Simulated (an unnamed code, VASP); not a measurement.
## One calculation of LiBr, two programs

INCAR

```
PREC = Accurate
ENCUT = 750
EDIFF = 1E-6
ISMEAR = 0
SIGMA = 0.01
LREAL = F
LASPH = T
NELM = 120
ALGO = Normal
ISIF = 2
LWAVE = F
LCHARG = F
GGA = PE
NBANDS = 12
GGA_COMPAT = F
```

The input KPOINTS:

```
regular mesh
0
Gamma
  3 3 3
```

The input POSCAR:

```
LiBr
1.0
    0.0000000000      2.7506500000      2.7506500000
    2.7506500000      0.0000000000      2.7506500000
    2.7506500000      2.7506500000      0.0000000000
Li Br
1 1
Direct
    0.0293938936      0.0041012877     -0.0008390682
    0.4974470218      0.4996437842      0.5000728791
```

Input for the unnamed code:

```yaml
crystal:
  lattice:
    - [0.0, 2.75065, 2.75065]
    - [2.75065, 0.0, 2.75065]
    - [2.75065, 2.75065, 0.0]
  atoms:
    - { symbol: Li, position: [0.029393893573081083, 0.0041012876738052645, -0.0008390682078122834] }
    - { symbol: Br, position: [0.4974470218103267, 0.4996437842287413, 0.500072879097403] }
basis:
  ecutwfc: 450.0
kpoints:
  mp_grid:
    grid: [3, 3, 3]
hamiltonian:
  xc: pbe
scf:
  occupations:
    method: fixed
output:
  forces: true
```

Alike in both runs: task single point; functional PBE; k mesh 3 × 3 × 3; no spin polarisation.

|  | VASP | unnamed code |
| --- | --- | --- |
| version | VASP 6.6.1 | unnamed code |
| potentials or method | VASP PAW PBE potentials, release 64 (Li_sv, Br), cutoff 750 eV | plane waves, PAW |
| occupations | gaussian, width 0.01 eV | fixed |
| valence electrons in the cell | 10 | 10 |

|  | VASP | unnamed code | unnamed code less VASP |
| --- | --- | --- | --- |
| rms of the force components (eV/Å) | 0.034 | 0.035 | +0.0003 |

Atom by atom the forces differ by 0.000 eV/Å (rms over components).

The k mesh is coarse, so the values compare programs but aren't converged.
